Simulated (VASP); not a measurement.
Wanted: the native input for a VASP 6.6.1 run.

```yaml
Task: single point
Functional: PBE
Potentials_or_basis: VASP PAW PBE potentials, release 64 (Cr_pv)
Cutoff: 500 eV
k_mesh: 23 × 23 × 23
Occupations: fermi-dirac, width 0.0612256 eV
Spin: no spin polarisation
Dipole_correction: no
Further_INCAR_settings: ALGO = Normal; EDIFF = 1e-06; NBANDS = 12
```

The structure of Cr lies in POSCAR:

```
Cr
1.0
    2.3851089321      0.0000000000      0.0000000000
    0.0000000000      2.3851089321      0.0000000000
    0.0000000000      0.0000000000      2.3851089321
Cr
1
Direct
    0.0000000000      0.0000000000      0.0000000000
```

These files were run (other wordings do the same):

INCAR

```
SYSTEM = Cr
PREC = Accurate ; ENCUT = 500
EDIFF = 1E-6 ; ISMEAR = -1
SIGMA = 0.06122561905347299 ; LREAL = .False.
LASPH = .True. ; NELM = 120
ALGO = Normal ; ISIF = 2
LWAVE = .False. ; LCHARG = .False.
GGA = PE ; NBANDS = 12
GGA_COMPAT = .False.
```

KPOINTS

```
Automatic mesh
0
Gamma
  23 23 23
  0 0 0
```

Potentials or basis: VASP PAW PBE potentials, release 64 (Cr_pv).

Run with:

```bash
$ cat potpaw_PBE.64/Cr_pv/POTCAR > POTCAR
$ mpirun -np 1 vasp_std > vasp.out
```

Results of the run:

* Pressure: -9.9 GPa
* Band gap on the k mesh: zero (band 6 reaches 9.87 eV, above the bottom of band 7 at 8.32 eV)

Caveat: the run has no spin polarisation.

It took 23 s on 1 thread of AMD EPYC 7R13 Processor (Zen 3), on a shared host, peak memory 0.13 GiB.
